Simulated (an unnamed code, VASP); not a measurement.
One calculation of KF, two programs

```
K F
1.0
     3.17887    0.00000    0.00000
     0.00000    3.17887    0.00000
     0.00000    0.00000    3.16743
K F
1 1
Cartesian
  0.0000 0.0000 0.0000
  1.5894 1.5894 1.5837
```

Change from the starting cell: uniaxial_z strain -0.4%.

Alike in both runs: task single point; functional PBE; k mesh 8 × 8 × 8; occupations fermi-dirac, width 0.02 eV; no spin polarisation.

|  | VASP | unnamed code |
| --- | --- | --- |
| version | VASP 6.6.1 | unnamed code |
| potentials or method | VASP PAW PBE potentials, release 64 (K_sv, F) | plane waves, PAW |
| plane-wave cutoff (eV) | 520 | 420 |
| valence electrons in the cell | 16 | 16 |

|  | VASP | unnamed code | unnamed code less VASP |
| --- | --- | --- | --- |
| gap on the k mesh at the Fermi level (eV) | 6.82 | 6.84 | +0.019 |
| pressure (GPa) | 3.2 | 3.1 | -0.06 |
| traceless stress, the component that is largest in VASP (GPa) | 0.22 | 0.22 | 0.000 |

Run times:

|  | VASP | unnamed code |
| --- | --- | --- |
| wall time | not given | 1.5 s |
| run on | 1 core | 4 threads |
| processor | Intel Xeon Platinum 8559C (Emerald Rapids) | not recorded |
| launch command | `mpirun -np 1 vasp_std > vasp.out` | `dft run input.yaml --threads 4 --pin off --max-ram 3686MiB --backend cpu --events-out ev --progress --plain --runs-dir out` |

Each run was timed once on a host shared with other jobs, which can slow it. A time includes anything else that the run computed. The unnamed code was a development build. These times show the scale of the cost.
